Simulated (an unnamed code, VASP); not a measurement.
# Rb4P in VASP and in the unnamed code

```
CELL_PARAMETERS angstrom
5.86585 0.00000 0.00000
0.00000 5.86585 0.00000
0.00000 0.00000 8.77272
ATOMIC_POSITIONS crystal
Rb 0.50000 0.00000 0.21571
Rb 0.00000 0.50000 0.78429
Rb 0.50000 0.00000 0.78429
Rb 0.00000 0.50000 0.21571
P 0.00000 0.00000 0.00000
```

Change from the starting cell: ordered vacancies on the anion sites of antifluorite (P4/mmm, No. 123).

Alike in both runs: functional PBE; k mesh 8 × 8 × 6; occupations gaussian, width 0.1 eV; no spin polarisation.

The unnamed code relaxed the structure, and its values are those at the end. VASP's run is a single point on that final structure, the one shown.

|  | VASP | unnamed code |
| --- | --- | --- |
| version | VASP 6.6.1 | unnamed code |
| potentials or method | VASP PAW PBE potentials, release 64 (Rb_sv, P) | scalar-relativistic, plane waves, PAW |
| plane-wave cutoff (eV) | 520 | 420 |
| valence electrons in the cell | 41 | 41 |

|  | VASP | unnamed code | unnamed code less VASP |
| --- | --- | --- | --- |
| gap on the k mesh at the Fermi level (eV) | none | none | - |
| pressure (GPa) | 0.0 | 0.0 | -0.01 |
| rms of the force components (eV/Å) | 0.005 | 0.004 | -0.0017 |

A gap of «none» marks a metal or a gap that the smearing closes.

Run times:

- unnamed code: 132 s of wall time on 1 thread of an Intel Xeon Platinum 8488C (Sapphire Rapids), started by `dft run input.yaml --threads 1 --pin off --max-ram 2048MiB --backend cpu --events-out ev --progress --plain --runs-dir out`.

Each run was timed once on a host shared with other jobs, which can slow it. The unnamed code's time covers its whole relaxation, of 6 steps. The unnamed code was a development build. These times show the scale of the cost.
